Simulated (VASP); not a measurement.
YF6:

```
CELL_PARAMETERS angstrom
4.61833 0.00000 0.00000
0.00000 4.61833 0.00000
0.00000 0.00000 4.61833
ATOMIC_POSITIONS crystal
Y 0.00000 0.00000 0.00000
F 0.50000 0.50000 0.20700
F 0.50000 0.50000 0.79300
F 0.20700 0.50000 0.50000
F 0.79300 0.50000 0.50000
F 0.50000 0.20700 0.50000
F 0.50000 0.79300 0.50000
```

Base run:

```yaml
Program: VASP 6.6.1
Functional: PBE
Potentials_or_basis: VASP PAW PBE potentials, release 64 (Y_sv, F)
Cutoff: 600 eV
k_mesh: 4 × 4 × 4
Occupations: fermi-dirac, width 0.1 eV
Spin: no spin polarisation
```

Its results: band gap on the k mesh zero (an odd number of electrons rules out a gap without spin polarisation); pressure 22.3 GPa; largest force 6.592 eV/Å.

The run is repeated on the same cell with these changes: functional from PBE to LDA; potentials or basis from VASP PAW PBE potentials, release 64 (Y_sv, F) to VASP PAW LDA potentials, release 64 (Y_sv, F). What comes out?

Band gap on the k mesh zero (an odd number of electrons rules out a gap without spin polarisation); pressure 14.3 GPa; largest force 5.959 eV/Å.

Caveats: the cell stands under pressure; an odd number of electrons without spin polarisation forces a metal; a magnetic or distorted state may lie lower.

Wall-clock times with 7 atoms in the input: LDA single point, 70 s; PBE single point, 99 s. They ran on one MPI rank of Intel Xeon 8481C. Launch command: `mpirun -np 1 vasp_std > vasp.out`. The times give a sense of scale, and aren't a controlled comparison. The hosts were shared with other jobs, which can slow a run.
